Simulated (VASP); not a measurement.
Input of a VASP 6.6.1 run:

Contents of INCAR:

```
PREC     = Accurate       # precision mode
ENCUT    = 520            # plane-wave cutoff, eV
EDIFF    = 1E-6           # SCF threshold, eV
ISMEAR   = 0              # smearing method
SIGMA    = 0.1            # smearing width, eV
LREAL    = False          # projectors in reciprocal space
LASPH    = True           # aspherical terms in the spheres
NELM     = 100            # most SCF steps
ALGO     = Normal         # electronic algorithm
ISIF     = 2              # what is computed and relaxed
LWAVE    = False          # write WAVECAR
LCHARG   = False          # write CHGCAR
GGA      = PE             # functional
NBANDS   = 51             # bands
```

Contents of KPOINTS:

```
regular mesh
0
Gamma
  8 8 2
```

POSCAR

```
AlInAs2
1.0
    4.2036435906      0.0000000000      0.0000000000
    0.0000000000      4.2036435906      0.0000000000
    0.0000000000      0.0000000000     17.9020901204
Al As In
3 6 3
Direct
    0.0000000000      0.0000000000      0.0124722320
    0.5000000000      0.5000000000      0.1666666667
    0.0000000000      0.0000000000      0.3208611013
    0.0000000000      0.5000000000      0.0895833811
    0.5000000000      0.0000000000      0.2437499523
    0.0000000000      0.5000000000      0.3967264273
    0.5000000000      0.0000000000      0.5769368427
    0.0000000000      0.5000000000      0.7563964907
    0.5000000000      0.0000000000      0.9366069060
    0.5000000000      0.5000000000      0.4872865774
    0.0000000000      0.0000000000      0.6666666667
    0.5000000000      0.5000000000      0.8460467559
```

Potentials or basis: VASP PAW PBE potentials, release 64 (Al, As, In_d).

The run is started by

```console
$ cat potpaw_PBE.64/Al/POTCAR potpaw_PBE.64/As/POTCAR potpaw_PBE.64/In_d/POTCAR > POTCAR
$ mpirun -np 1 vasp_std > vasp.out
```

**Question.** Estimate the pressure.

**Answer.** 0.1 GPa.

**Question.** Predict the band gap on the k mesh.

**Answer.** 0.36 eV, direct.

**Question.** Estimate the largest force.

**Answer.** 0.003 eV/Å.

Forces in eV/Å, atoms in the order of the input:
```
Al   0.000  0.000  0.001
Al   0.000  0.000  0.000
Al   0.000  0.000 -0.001
As   0.000  0.000  0.000
As   0.000  0.000  0.000
As   0.000  0.000  0.003
As   0.000  0.000  0.000
As   0.000  0.000  0.000
As   0.000  0.000 -0.003
In   0.000  0.000  0.001
In   0.000  0.000  0.000
In   0.000  0.000 -0.001
```

Caveat: spin-orbit coupling is left out, which moves the levels of the heavy elements.

Time and hardware: the PBE single point behind this (12 atoms in its input) took 6.3 min of wall time on one MPI rank of Intel Xeon Platinum 8488C (Sapphire Rapids). The host was shared with other jobs, which can slow a run.
